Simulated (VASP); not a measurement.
Here is a VASP 6.6.1 calculation.

The input INCAR:

```
SYSTEM = Ru2Pt
ALGO = Normal ; EDIFF = 1E-6
ENCUT = 500 ; GGA = PE
GGA_COMPAT = .False. ; ISIF = 2
ISMEAR = 0 ; LASPH = .True.
LCHARG = .True. ; LELF = .True.
LREAL = .False. ; LVHAR = .True.
LWAVE = .False. ; NBANDS = 47
NELM = 120 ; PREC = Accurate
SIGMA = 0.2
```

Contents of KPOINTS:

```
k-points
0
Gamma
  8 6 4
  0 0 0
```

The input POSCAR:

```
Ru2Pt
1.0
    2.7271040655      0.0000000000      0.0000000000
    0.0000000000      4.7234827991      0.0000000000
    0.0000000000      0.0000000000      6.7269634084
Ru Pt
4 2
Direct
    1.0000000000      0.3333333333      0.3471691529
    0.5000000000      0.8333333333      0.3471691529
    0.5000000000      0.1666666667      0.6528308471
    1.0000000000      0.6666666667      0.6528308471
    1.0000000000      0.0000000000      0.0000000000
    0.5000000000      0.5000000000      0.0000000000
```

Potentials or basis: VASP PAW PBE potentials, release 64 (Ru_pv, Pt).

Launch:

```console
$ cat potpaw_PBE.64/Ru_pv/POTCAR potpaw_PBE.64/Pt/POTCAR > POTCAR
$ mpirun -np 1 vasp_std > vasp.out
```

**Question.** What does it give for the pressure?

**Answer.** 0.0 GPa.

**Question.** Estimate the band gap on the k mesh.

**Answer.** Zero (bands 38 and 39 overlap by 2.18 eV).

Stress tensor (GPa, compression positive):
```
-0.07  0.00  0.00
 0.00 -0.43  0.06
 0.00  0.06  0.36
```

Caveat: spin-orbit coupling is left out, which moves the levels of the heavy elements.

The PBE single point behind this (6 atoms in its input) took 7.5 min (wall time) on one MPI rank of virtual AMD Turin. The host was shared with other jobs, which can slow a run.
